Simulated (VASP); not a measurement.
Here is a VASP 6.6.1 calculation.

POSCAR

```
H7NF4
1.0
    3.8605000000      2.2288607142      4.0706666667
   -3.8605000000      2.2288607142      4.0706666667
    0.0000000000     -4.4577214284      4.0706666667
H N F
14 2 8
Direct
    0.0891707458      0.8372986237      0.9909224688
    0.9909224688      0.0891707458      0.8372986237
    0.8372986237      0.9909224688      0.0891707458
    0.4909224688      0.3372986237      0.5891707458
    0.3372986237      0.5891707458      0.4909224688
    0.5891707458      0.4909224688      0.3372986237
    0.4356181503      0.0687249670      0.2478092206
    0.2478092206      0.4356181503      0.0687249670
    0.0687249670      0.2478092206      0.4356181503
    0.7478092206      0.5687249670      0.9356181503
    0.5687249670      0.9356181503      0.7478092206
    0.9356181503      0.7478092206      0.5687249670
    0.0844291203      0.0844291203      0.0844291203
    0.5844291203      0.5844291203      0.5844291203
   -0.0001487869     -0.0001487869     -0.0001487869
    0.4998512131      0.4998512131      0.4998512131
    0.5713090834      0.9494532216      0.2596755032
    0.2596755032      0.5713090834      0.9494532216
    0.9494532216      0.2596755032      0.5713090834
    0.7596755032      0.4494532216      0.0713090834
    0.4494532216      0.0713090834      0.7596755032
    0.0713090834      0.7596755032      0.4494532216
    0.2362376821      0.2362376821      0.2362376821
    0.7362376821      0.7362376821      0.7362376821
```

The input INCAR.step1:

```
SYSTEM = H7NF4
  ALGO = Normal
  EDIFF = 1E-4
  ENCUT = 520
  GGA = PE
  ISMEAR = -1
  LASPH = .True.
  LCHARG = .False.
  LREAL = Auto
  LWAVE = .True.
  NBANDS = 58
  NELM = 100
  PREC = Accurate
  SIGMA = 0.02
```

Contents of INCAR.step2:

```
SYSTEM = H7NF4
  ALGO = Normal
  EDIFF = 1E-8
  ENCUT = 520
  ISIF = 2
  ISMEAR = -1
  ISTART = 1
  LASPH = .True.
  LCHARG = .False.
  LEFG = .True.
  LMIXTAU = .True.
  LREAL = Auto
  LWAVE = .False.
  METAGGA = R2SCAN
  NBANDS = 58
  NELM = 100
  PREC = Accurate
  SIGMA = 0.02
```

File KPOINTS:

```
k-points
0
Gamma
  4 4 4
  0 0 0
```

Potentials or basis: VASP PAW PBE potentials, release 64 (H, N, F).

Launch:

```bash
$ cat potpaw_PBE.64/H/POTCAR potpaw_PBE.64/N/POTCAR potpaw_PBE.64/F/POTCAR > POTCAR
$ cp INCAR.step1 INCAR
$ mpirun -np 1 vasp_std > vasp.out
$ cp INCAR.step2 INCAR
$ mpirun -np 1 vasp_std > vasp.out
```

What does it give for the largest force?

0.300 eV/Å.

What does it give for the band gap on the k mesh?

8.10 eV.

What does it give for the pressure?

-2.0 GPa.

Forces on the atoms (eV/Å):
```
H   -0.265  0.040  0.100
H    0.098 -0.250  0.100
H    0.167  0.210  0.100
H   -0.167  0.210  0.100
H    0.265  0.040  0.100
H   -0.098 -0.250  0.100
H    0.229 -0.018  0.019
H   -0.099  0.208  0.019
H   -0.130 -0.190  0.019
H    0.130 -0.190  0.019
H   -0.229 -0.018  0.019
H    0.099  0.208  0.019
H    0.000  0.000 -0.287
H    0.000  0.000 -0.287
N    0.000  0.000 -0.011
N    0.000  0.000 -0.011
F   -0.298 -0.015 -0.036
F    0.162 -0.250 -0.036
F    0.136  0.265 -0.036
F   -0.136  0.265 -0.036
F    0.298 -0.015 -0.036
F   -0.162 -0.250 -0.036
F    0.000  0.000  0.051
F    0.000  0.000  0.051
```

Caveat: without QUAD_EFG the Cq values of the log hold for a quadrupole moment of 1 mb, not for the nuclei; the PAW data sets were made with another functional, which shifts forces and pressure a little. A k mesh can miss the band edges.

Run time: the VASP run behind this (24 atoms in its input) took 5.4 min of wall time on one MPI rank of Intel Xeon 6975P-C (Granite Rapids). The host was shared with other jobs.
